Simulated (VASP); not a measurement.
Set up this calculation in VASP 6.6.1, as the native input.

```
Task                   : single point
Functional             : PBE
Potentials or basis    : VASP PAW PBE potentials, release 64 (In_d, Al, As)
Cutoff                 : 500 eV
k mesh                 : 8 × 8 × 4
Occupations            : gaussian, width 0.02 eV
Spin                   : no spin polarisation
Dipole correction      : no
Further INCAR settings : ALGO = Normal; EDIFF = 1e-06; NBANDS = 31
```

The structure of Al3InAs4 lies in POSCAR:

```
Al3InAs4
1.0
    0.0000000000      2.9171225508     -2.9171225508
   -2.9200220439     -5.8348324987     -2.9177099479
   -5.8401708720      2.9175545116      2.9175545116
In Al As
1 3 4
Direct
    0.7492423738      0.4984847476      0.2489606337
   -0.0020711751     -0.0041423501     -0.0050198927
    0.2500283515      0.5000567030      0.7502693034
    0.5025689612      0.0051379224      0.5052236706
    0.3194773711      0.6389547421      0.4563416966
    0.5516112847      0.1032225694      0.1837542258
    0.8139778980      0.6279557960      0.9217222653
    0.0651649348      0.1303298696      0.6887480974
```

The input as run:

INCAR

```
SYSTEM = Al3InAs4
PREC = Accurate ; ENCUT = 500
EDIFF = 1E-6 ; ISMEAR = 0
SIGMA = 0.02 ; LREAL = .FALSE.
LASPH = .TRUE. ; NELM = 120
ALGO = Normal ; ISIF = 2
LWAVE = .FALSE. ; LCHARG = .FALSE.
GGA = PE ; NBANDS = 31
GGA_COMPAT = .FALSE.
```

KPOINTS

```
Automatic mesh
0
G
  8 8 4
  0 0 0
```

Potentials or basis: VASP PAW PBE potentials, release 64 (In_d, Al, As).

The run is started by

```bash
$ cat potpaw_PBE.64/In_d/POTCAR potpaw_PBE.64/Al/POTCAR potpaw_PBE.64/As/POTCAR > POTCAR
$ mpirun -np 1 vasp_std > vasp.out
```

It gave:

* Pressure: 0.1 GPa
* Largest force: 0.007 eV/Å
* Band gap on the k mesh: 1.02 eV

Caveat: spin-orbit coupling is left out, which moves the levels of the heavy elements.

Wall time 8.1 min on 1 thread of Oxide Virtual Turin-like Processor (shared host), peak memory 0.52 GiB.
